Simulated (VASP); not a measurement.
Set up this calculation in VASP 6.6.1, as the native input.

```yaml
Task: single point
Functional: PBE
Potentials_or_basis: VASP PAW PBE potentials, release 64 (Li_sv, Nb_sv, O)
Cutoff: 520 eV
k_mesh: 6 × 6 × 6
Occupations: gaussian, width 0.05 eV
Spin: no spin polarisation
Dipole_correction: no
Further_INCAR_settings: ALGO = Normal; EDIFF = 1e-06; NBANDS = 45
```

The structure of LiNbO3 lies in POSCAR:

```
LiNbO3
1.0
    2.5506000000      1.4725895967      4.7517666666
   -2.5506000000      1.4725895967      4.7517666666
    0.0000000000     -2.9451791931      4.7517666667
Li Nb O
2 2 6
Direct
    0.2500000000      0.2500000000      0.2500000000
    0.7500000000      0.7500000000      0.7500000000
    0.0000000000      0.0000000000      0.0000000000
    0.5000000000      0.5000000000      0.5000000000
    0.1303353734      0.3696646266      0.7500000000
    0.7500000000      0.1303353734      0.3696646266
    0.3696646266      0.7500000000      0.1303353734
    0.8696646266      0.6303353734      0.2500000000
    0.2500000000      0.8696646266      0.6303353734
    0.6303353734      0.2500000000      0.8696646266
```

The input as run:

INCAR

```
PREC = Accurate
ENCUT = 520
EDIFF = 1E-6
ISMEAR = 0
SIGMA = 0.05
LREAL = False
LASPH = True
NELM = 100
ALGO = Normal
ISIF = 2
LWAVE = False
LCHARG = True
GGA = PE
LELF = True
LVHAR = True
NBANDS = 45
```

KPOINTS

```
regular mesh
0
Gamma
  6 6 6
```

Potentials or basis: VASP PAW PBE potentials, release 64 (Li_sv, Nb_sv, O).

Run with:

```console
$ cat potpaw_PBE.64/Li_sv/POTCAR potpaw_PBE.64/Nb_sv/POTCAR potpaw_PBE.64/O/POTCAR > POTCAR
$ mpirun -np 1 vasp_std > vasp.out
```

It gave:

```yaml
Largest_force: 0.153 eV/Å
Band_gap_on_the_k_mesh: 2.45 eV (least direct gap 2.61 eV)
```

It took 3.5 min on 1 thread of AMD EPYC 9R14 (Zen 4), with other jobs on the host, peak memory 0.28 GiB.
